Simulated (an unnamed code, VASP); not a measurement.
# Two plane-wave programs on TaC

File INCAR:

```
SYSTEM = TaC
ALGO = Normal ; EDIFF = 1E-6
ENCUT = 600 ; GGA = RE
GGA_COMPAT = .False. ; ISIF = 2
ISMEAR = -1 ; LASPH = .True.
LCHARG = .False. ; LREAL = .False.
LWAVE = .False. ; NBANDS = 14
NELM = 120 ; PREC = Accurate
SIGMA = 0.05
```

File KPOINTS:

```
k-points
0
Gamma
  10 10 10
  0 0 0
```

POSCAR

```
TaC
1.0
    0.0000000000      2.2080800874      2.2080800874
    2.2080800874      0.0000000000      2.2080800874
    2.2080800874      2.2080800874      0.0000000000
Ta C
1 1
Direct
    0.0000000000      0.0000000000      0.0000000000
    0.5000000000      0.5000000000      0.5000000000
```

File input.yaml:

```yaml
crystal:
  lattice:
    - [0.0, 2.2080800874, 2.2080800874]
    - [2.2080800874, 0.0, 2.2080800874]
    - [2.2080800874, 2.2080800874, 0.0]
  atoms:
    - { symbol: Ta, position: [0.0, 0.0, 0.0] }
    - { symbol: C, position: [0.5, 0.5, 0.5] }
hamiltonian:
  xc: revpbe
  pseudopotentials: { kind: paw }
kpoints:
  mp_grid: { grid: [10, 10, 10] }
scf:
  occupations: { method: fermi_dirac, width: 0.05 }
output:
  forces: true
  stress: true
  eigenvalues: true
```

Alike in both runs: task single point; functional revPBE; k mesh 10 × 10 × 10; occupations fermi-dirac, width 0.05 eV; no spin polarisation.

|  | VASP | unnamed code |
| --- | --- | --- |
| version | VASP 6.6.1 | unnamed code |
| potentials or method | VASP PAW PBE potentials, release 64 (Ta_pv, C) | unnamed-code PAW |
| plane-wave cutoff (eV) | 600 | 420 |
| valence electrons in the cell | 15 | 17 |

```csv
,VASP,unnamed code,unnamed code less VASP
gap on the k mesh at the Fermi level (eV),none,none,-
pressure (GPa),17.9,17.3,-0.64
```

VASP's potentials were made for PBE, not for revPBE. A gap of «none» marks a metal or a gap that the smearing closes. VASP's potentials hold 15 valence electrons a cell and the unnamed code's 17, so a difference there can come from the potentials and not from the codes.

Neither program's run includes spin-orbit coupling.

Time and hardware:

|  | VASP | unnamed code |
| --- | --- | --- |
| wall time | not given | 0.6 s |
| run on | 1 core | 2 threads |
| processor | Intel Xeon Platinum 8488C (Sapphire Rapids) | Arm Neoverse V2 |
| launch command | `mpirun -np 1 vasp_std > vasp.out` | `dft run input.yaml --threads 2 --pin off --max-ram 5120MiB --backend cpu --events-out ev --progress --plain --runs-dir out` |

Each time is that of a single run on a host shared with other jobs, which can slow it. A run may also have computed things that aren't shown. The unnamed code was a development build.
